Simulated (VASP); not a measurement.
# Li3SiN2 (P4/mmm) in VASP: notebook, part 2 of 2

VASP 6.6.1. Earlier steps stand in the parts before.

## (3) Single point, PBE

This run uses another cell than the first one, of 13.93 Å³/atom.

Input file INCAR:

```
  PREC = Accurate
  ENCUT = 520
  EDIFF = 1E-6
  ISMEAR = 0
  SIGMA = 0.1
  LREAL = False
  LASPH = True
  NELM = 60
  ALGO = Normal
  ISIF = 2
  LWAVE = False
  LCHARG = True
  GGA = PE
  LELF = True
  LVHAR = True
  NBANDS = 20
```

Input file KPOINTS:

```
Automatic mesh
0
Gamma
  4 4 4
```

Input file POSCAR:

```
Li3SiN2
1.0
    4.2149283100      0.0000000000      0.0000000000
    0.0000000000      4.2149283100      0.0000000000
    0.0000000000      0.0000000000      4.7031613800
Li Si N
3 1 2
Direct
    0.5000000000      0.5000000000      0.5000000000
    0.0000000000      0.5000000000      0.5000000000
    0.5000000000      0.0000000000      0.5000000000
    0.0000000000      0.0000000000      0.0000000000
    0.0000000000      0.0000000000      0.5000000000
    0.5000000000      0.5000000000      0.0000000000
```

Potentials or basis: VASP PAW PBE potentials, release 64 (Li_sv, Si, N).

Launch:

```sh
$ cat potpaw_PBE.64/Li_sv/POTCAR potpaw_PBE.64/Si/POTCAR potpaw_PBE.64/N/POTCAR > POTCAR
$ mpirun -np 1 vasp_std > vasp.out
```

OUTCAR:

```text
PREC = Accurate
   ENCUT = 520
   EDIFF = 1E-6
   ISMEAR = 0
   LREAL = False
   LASPH = True
   NELM = 60
   ISIF = 2
   GGA = PE

 ion  position               nearest neighbor table
   1  0.500  0.500  0.500-   2 2.11   3 2.11   3 2.11   2 2.11
   2  0.000  0.500  0.500-   1 2.11   5 2.11   5 2.11   1 2.11
   3  0.500  0.000  0.500-   1 2.11   5 2.11   1 2.11   5 2.11
   4  0.000  0.000  0.000-   5 2.35   5 2.35
   5  0.000  0.000  0.500-   2 2.11   3 2.11   2 2.11   3 2.11   4 2.35   4 2.35
   6  0.500  0.500  0.000-

  LATTYP: Found a simple tetragonal cell.
 ALAT       =     4.2149283100
 C/A-ratio  =     1.1158342525

  Lattice vectors:

 A1 = (   4.2149283100,   0.0000000000,   0.0000000000)
 A2 = (   0.0000000000,   4.2149283100,   0.0000000000)
 A3 = (   0.0000000000,   0.0000000000,   4.7031613800)

Analysis of symmetry for initial positions (statically):
=====================================================================
 Subroutine PRICEL returns:
 Original cell was already a primitive cell.

 Routine SETGRP: Setting up the symmetry group for a
 simple tetragonal supercell.

 Subroutine GETGRP returns: Found 16 space group operations
 (whereof 16 operations were pure point group operations)
 out of a pool of 16 trial point group operations.

The static configuration has the point symmetry D_4h.

Analysis of symmetry for dynamics (positions and initial velocities):
=====================================================================
 Subroutine PRICEL returns:
 Original cell was already a primitive cell.

 Routine SETGRP: Setting up the symmetry group for a
 simple tetragonal supercell.

 Subroutine GETGRP returns: Found 16 space group operations
 (whereof 16 operations were pure point group operations)
 out of a pool of 16 trial point group operations.

The dynamic configuration has the point symmetry D_4h.

 Subroutine INISYM returns: Found 16 space group operations
 (whereof 16 operations are pure point group operations),
 and found     1 'primitive' translations

----------------------------------------------------------------------------------------

                                     Primitive cell

  volume of cell :      83.5546

  direct lattice vectors                    reciprocal lattice vectors
     4.214928310  0.000000000  0.000000000     0.237251959  0.000000000  0.000000000
     0.000000000  4.214928310  0.000000000     0.000000000  0.237251959  0.000000000
     0.000000000  0.000000000  4.703161380     0.000000000  0.000000000  0.212622940

  length of vectors
     4.214928310  4.214928310  4.703161380     0.237251959  0.237251959  0.212622940

  position of ions in fractional coordinates (direct lattice)
     0.500000000  0.500000000  0.500000000
     0.000000000  0.500000000  0.500000000
     0.500000000  0.000000000  0.500000000
     0.000000000  0.000000000  0.000000000
     0.000000000  0.000000000  0.500000000
     0.500000000  0.500000000  0.000000000

  ion indices of the primitive-cell ions
[... 28 lines left out ...]

 Subroutine IBZKPT returns following result:
 ===========================================

 Found     18 irreducible k-points:

 Following reciprocal coordinates:
            Coordinates               Weight
  0.000000  0.000000  0.000000      1.000000
  0.250000  0.000000  0.000000      4.000000
  0.500000  0.000000  0.000000      2.000000
  0.250000  0.250000  0.000000      4.000000
  0.500000  0.250000  0.000000      4.000000
  0.500000  0.500000  0.000000      1.000000
[... 10 lines left out ...]
  0.500000  0.250000  0.500000      4.000000
  0.500000  0.500000  0.500000      1.000000
   k-points           NKPTS =     18   k-points in BZ     NKDIM =     18   number of bands    NBANDS=     20
   number of dos      NEDOS =    301   number of ions     NIONS =      6
   total plane-waves  NPLWV =  36864
   dimension x,y,z NGX =    32 NGY =   32 NGZ =   36
   dimension x,y,z NGXF=    64 NGYF=   64 NGZF=   72
   ions per type =               3   1   2
   NGX,Y,Z   is equivalent  to a cutoff of  12.62, 12.62, 12.73 a.u.
   NGXF,Y,Z  is equivalent  to a cutoff of  25.24, 25.24, 25.45 a.u.
 SYSTEM =  unknown system
   PREC   = accura    normal or accurate (medium, high low for compatibility)
   ISTART =      0    job   : 0-new  1-cont  2-samecut
   ICHARG =      2    charge: 1-file 2-atom 10-const
   ISPIN  =      1    spin polarized calculation?
   LNONCOLLINEAR =      F non collinear calculations
   LSORBIT =      F    spin-orbit coupling
   LASPH  =      T    aspherical Exc in radial PAW
   ENCUT  =  520.0 eV  38.22 Ry    6.18 a.u.   7.84  7.84  8.74*2*pi/ulx,y,z
   NELM   =     60;   NELMIN=  2; NELMDL= -5     # of ELM steps
   EDIFF  = 0.1E-05   stopping-criterion for ELM
   LREAL  =      F    real-space projection
   EDIFFG = 0.1E-04   stopping-criterion for IOM
   NSW    =      0    number of steps for IOM
   IBRION =     -1    ionic relax: 0-MD 1-quasi-New 2-CG
   NFREE  =      0    steps in history (QN), initial steepest desc. (CG)
   ISIF   =      2    stress and relaxation
   ISYM   =      2    0-nonsym 1-usesym 2-fastsym
   POTIM  = 0.5000    time-step for ionic-motion
   TEBEG  =    0.0;   TEEND  =   0.0 temperature during run
   PSTRESS=    0.0 pullay stress
   NELECT =      23.0000    total number of electrons
   NUPDOWN=      -1.0000    fix difference up-down
   EMIN   =  10.00;   EMAX   =-10.00  energy-range for DOS
   EFERMI =   0.00;   METHOD = LEGACY
   ISMEAR =     0;   SIGMA  =   0.10  broadening in eV -4-tet -1-fermi 0-gaus
   EFERMI_NEDOS =   21; number of points for ismear=-14 and -15
   IALGO  =     38    algorithm
   IMIX   =      4    mixing-type and parameters
     AMIX     =   0.40;   BMIX     =  1.00
     AMIX_MAG =   1.60;   BMIX_MAG =  1.00
  volume/ion in A,a.u.               =      13.93        93.98
  Fermi-wavevector in a.u.,A,eV,Ry     =   1.064945  2.012455 15.430487  1.134109
  Thomas-Fermi vector in A             =   2.200481
   LORBIT       =      0    0 simple, 1 ext, 2 COOP (PROOUT), +10 PAW based schemes
   GGA     = PE    functional components
   LHFCALC =     F    Hartree Fock is set to
   AEXX    =    0.0000 exact exchange contribution
   IVDW    =     0    specifies the selected vdW correction
   LEPSILON=     F    determine dielectric tensor
   LRPA    =     F    only Hartree local field effects (RPA)
 non-spin polarized calculation
 Gauss-broadening in eV      SIGMA  =   0.10
  energy-cutoff  :      520.00
  volume of cell :       83.55
 maximum number of plane-waves:      2272
 NGX is ok and might be reduce to    32

 number of electron      22.9999968 magnetization

 Free energy of the ion-electron system (eV)
  ---------------------------------------------------
  ext. energy  EPLUGINS =         0.00000000
  ---------------------------------------------------
  free energy    TOTEN  =       -23.60697090 eV

  energy without entropy =      -23.59912543  energy(sigma->0) =      -23.60304817

 E-fermi :   2.2251     XC(G=0):  -8.8730

 val. band max:        2.1988526522   @ k =   0.2500   0.0000   0.0000
 cond. band min:       2.3051431602   @ k =   0.5000   0.0000   0.5000
 fundamental gap:      0.1062905080
 Fermi energy:         2.2250730522

 k-point     1 :       0.0000    0.0000    0.0000
  band No.  band energies     occupation
      1     -45.0637      2.00000
      2     -43.7657      2.00000
      3     -43.7648      2.00000
      4     -10.6842      2.00000
      5      -9.1415      2.00000
      6      -2.6398      2.00000
[... 403 lines left out ...]
     19       9.4137      0.00000
     20      11.7370      0.00000

------------------------ aborting loop because EDIFF is reached ----------------------------------------

  FORCE on cell =-STRESS in cart. coord.  units (eV):
  Direction    XX          YY          ZZ          XY          YZ          ZX
  --------------------------------------------------------------------------------------
  -------------------------------------------------------------------------------------
  Total       -4.4331055     -4.4331055    -15.6639132      0.0000000      0.0000000      0.0000000
  in kB      -85.0057665    -85.0057665   -300.3589544      0.0000000      0.0000000      0.0000000
  external PRESSURE =    -156.7901624 kB  Pullay stress =       0.0000000 kB

 VOLUME and BASIS-vectors are now :
 -----------------------------------------------------------------------------
  energy-cutoff  :      520.00
  volume of cell :       83.55
      direct lattice vectors                 reciprocal lattice vectors
     4.214928310  0.000000000  0.000000000     0.237251959  0.000000000  0.000000000
     0.000000000  4.214928310  0.000000000     0.000000000  0.237251959  0.000000000
     0.000000000  0.000000000  4.703161380     0.000000000  0.000000000  0.212622940

 POSITION                                       TOTAL-FORCE (eV/Angst)
 -----------------------------------------------------------------------------------
      2.10746      2.10746      2.35158         0.000000      0.000000      0.000000
      0.00000      2.10746      2.35158         0.000000      0.000000      0.000000
      2.10746      0.00000      2.35158         0.000000      0.000000      0.000000
      0.00000      0.00000      0.00000         0.000000      0.000000      0.000000
      0.00000      0.00000      2.35158         0.000000      0.000000      0.000000
      2.10746      2.10746      0.00000         0.000000      0.000000      0.000000
 -----------------------------------------------------------------------------------
    total drift:                                0.000000     -0.000000     -0.000000

  FREE ENERGIE OF THE ION-ELECTRON SYSTEM (eV)
  ---------------------------------------------------
  free  energy   TOTEN  =       -23.6069709003 eV

  energy  without entropy=      -23.5991254322  energy(sigma->0) =      -23.60304817
```

It took 13 s on 1 thread of Intel Xeon Platinum 8559C (Emerald Rapids), shared host; peak memory 0.18 GiB.

What came out:

```yaml
Free_energy: -23.6070 eV
Band_gap_on_the_k_mesh: zero (an odd number of electrons rules out a gap without spin polarisation)
```

Levels at points of the mesh, in eV from the Fermi level:
| k point | band 7 | band 8 | band 9 | band 10 | band 11 | band 12 | band 13 | band 14 | band 15 | band 16 |
| --- | --- | --- | --- | --- | --- | --- | --- | --- | --- | --- |
| (0.00, 0.00, 0.00) | -4.01 | -2.75 | -2.75 | -0.77 | -0.22 | -0.22 | 3.18 | 3.86 | 3.86 | 5.21 |
| (0.50, 0.00, 0.00) | -3.58 | -2.59 | -2.14 | -1.22 | -0.43 | 0.31 | 1.71 | 2.79 | 4.36 | 4.81 |
| (0.50, 0.50, 0.00) | -3.38 | -3.37 | -3.37 | -0.92 | -0.47 | -0.47 | 2.27 | 3.86 | 3.86 | 4.68 |
| (0.00, 0.00, 0.50) | -2.21 | -2.21 | -1.50 | -0.91 | -0.91 | 0.69 | 3.16 | 3.32 | 3.32 | 4.99 |
| (0.50, 0.00, 0.50) | -2.83 | -1.86 | -0.56 | -0.18 | -0.12 | 0.08 | 1.63 | 1.81 | 2.31 | 3.59 |
| (0.50, 0.50, 0.50) | -2.42 | -2.42 | -2.05 | -2.05 | -1.33 | 0.91 | 3.28 | 3.28 | 3.40 | 4.17 |

Caveat: the k points lie up to 0.37 Å⁻¹ apart, too coarse for converged energies and pressures of a metal; the cutoff is under 1.25 times the usual one of these potentials, so pressure, stress and relaxed cells hold a basis-set (Pulay) error; an odd number of electrons without spin polarisation forces a metal; a magnetic or distorted state may lie lower.

The gap in the log of VASP goes by the Fermi energy; the results here count the filled bands.